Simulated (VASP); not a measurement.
Runs of VASP 6.6.1 on Se. The structure is that of space group R-3m (No. 166), or close to it. The cells are those of the table. 

| task | cell | k mesh | gap on the mesh (eV) | pressure (GPa) |
| --- | --- | --- | --- | --- |
| single point | a = 2.462 Å, angles 106.4°, 1 atom | 9 × 9 × 9 | none | (a) |
| relaxation of cell and atoms | relaxed to 94 GPa from a = 2.462 Å, angles 106.4°, 1 atom | 21 × 21 × 21 | none | 94.0 |
| relaxation of cell and atoms | relaxed to 94 GPa from a = 2.391 Å, angles 107.2°, 1 atom | 9 × 9 × 9 | none | 94.0 |
| single point | a = 2.463 Å, angles 106.3°, 1 atom | 21 × 21 × 21 | none | 95.5 |

Alike in all rows: level PBEsol; potentials or basis VASP PAW PBE potentials, release 64 (Se); no spin polarisation; cutoff (eV) 500; smearing gaussian 0.1 eV.

**Question.** Estimate the missing entries.

**Answer.** (a) 95.4.

Caveats: the PAW data sets were made with another functional, which shifts forces and pressure a little; the cell stands under pressure (at least some runs); the cell is relaxed towards a set pressure, so the run minimises the enthalpy, not the energy (at least some runs).

A k mesh can miss the band edges, and the runs leave out spin-orbit coupling on Se.

A gap of «none» marks levels without a gap at the run's occupations.

Wall-clock times: PBEsol single point (2 runs), 2.9 to 80 s each; PBEsol cell relaxation (2 runs), 58 to 83 s each. They ran on one MPI rank of Intel Xeon (Emerald Rapids) or Intel Xeon 8481C. Launch command: `mpirun -np 1 vasp_std > vasp.out`. Each time covers all that its run computed. The hosts were shared with other jobs.
